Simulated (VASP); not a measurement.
# K4As: single point with PBE

K4As:

```
K As
1.0
     5.54594    0.00000    0.00000
     0.00000    5.54594    0.00000
     0.00000    0.00000    7.84844
K As
4 1
Cartesian
  2.7730 0.0000 1.8133
  0.0000 2.7730 6.0351
  2.7730 0.0000 6.0351
  0.0000 2.7730 1.8133
  0.0000 0.0000 0.0000
```

```
Program                : VASP 6.6.1
Task                   : single point
Functional             : PBE
Potentials or basis    : VASP PAW PBE potentials, release 64 (K_sv, As)
Cutoff                 : 500 eV
k mesh                 : 8 × 8 × 6
Occupations            : gaussian, width 0.1 eV
Spin                   : no spin polarisation
Dipole correction      : no
Further INCAR settings : ALGO = Normal; EDIFF = 1e-06; NBANDS = 28
```

- Pressure: 0.9 GPa
- Largest force: 0.004 eV/Å
- Band gap on the k mesh: zero (an odd number of electrons rules out a gap without spin polarisation)

Forces in eV/Å, atoms in the order of the input:
```
K    0.000  0.000  0.004
K    0.000  0.000 -0.004
K    0.000  0.000 -0.004
K    0.000  0.000  0.004
As   0.000  0.000  0.000
```

Levels at points of the mesh, in eV from the Fermi level:
| k point | band 17 | band 18 | band 19 | band 20 | band 21 | band 22 | band 23 | band 24 | band 25 | band 26 |
| --- | --- | --- | --- | --- | --- | --- | --- | --- | --- | --- |
| (0.00, 0.00, 0.00) | -8.85 | -1.32 | -1.28 | -0.59 | -0.59 | 1.13 | 1.68 | 2.93 | 2.93 | 2.98 |
| (0.50, 0.00, 0.00) | -8.77 | -1.52 | -0.82 | -0.54 | 0.15 | 0.23 | 1.95 | 2.24 | 2.93 | 3.24 |
| (0.50, 0.50, 0.00) | -8.70 | -1.22 | -1.22 | -0.43 | 0.59 | 1.12 | 1.37 | 1.72 | 1.72 | 2.98 |
| (0.00, 0.00, 0.50) | -8.84 | -1.85 | -0.58 | -0.58 | -0.08 | 0.07 | 2.35 | 2.77 | 2.96 | 2.96 |
| (0.50, 0.00, 0.50) | -8.77 | -1.35 | -1.09 | -0.53 | -0.16 | 0.97 | 1.73 | 2.65 | 3.37 | 3.51 |
| (0.50, 0.50, 0.50) | -8.70 | -1.10 | -1.10 | -0.55 | 0.72 | 1.10 | 1.23 | 1.23 | 1.60 | 3.81 |

Run time: 6.9 min on 1 thread of Oxide Virtual Turin-like Processor, with other jobs on the host, peak memory 0.45 GiB.
